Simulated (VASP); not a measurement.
The system is SrTl.

```
CELL_PARAMETERS angstrom
4.03200 0.00000 0.00000
0.00000 4.03200 0.00000
0.00000 0.00000 4.03200
ATOMIC_POSITIONS crystal
Sr 0.00000 0.00000 0.00000
Tl 0.50000 0.50000 0.50000
```

| Quantity | Value |
| --- | --- |
| Program | VASP 6.6.1 |
| Task | relaxation of cell and atoms |
| Functional | LDA |
| Potentials or basis | VASP PAW LDA potentials, release 64 (Sr_sv, Tl_d) |
| Cutoff | 600 eV |
| k mesh | 12 × 12 × 12 |
| Occupations | fermi-dirac, width 0.05 eV |
| Spin | no spin polarisation |

At the start: pressure -1.8 GPa; volume 32.77 Å³/atom.

Q: How do energy, volume and symmetry change on relaxing?

A: Over 3 steps the energy falls by 10.9 meV/atom and the volume is 30.92 Å³/atom (-5.6 %); space group Pm-3m (No. 221, to 0.1 Å) before and after.

The path:
| step | energy change (eV) | largest force (eV/Å) | pressure (GPa) | volume (Å³) |
| --- | --- | --- | --- | --- |
| 1 | 0.0000 | 0.0000 | -1.78 | 65.55 |
| 2 | -0.0216 | 0.0000 | -0.18 | 62.16 |
| 3 | -0.0217 | 0.0000 | -0.01 | 61.85 |

Final structure:
```
CELL_PARAMETERS angstrom
3.95464 0.00000 0.00000
0.00000 3.95464 0.00000
0.00000 0.00000 3.95464
ATOMIC_POSITIONS crystal
Sr 0.00000 0.00000 0.00000
Tl 0.50000 0.50000 0.50000
```

Cost: the LDA cell relaxation behind this (2 atoms in its input) needed 78 s (wall time) on one MPI rank of AMD EPYC 9R45 (Zen 5). The command was `mpirun -np 1 vasp_std > vasp.out`. The host was shared with other jobs.
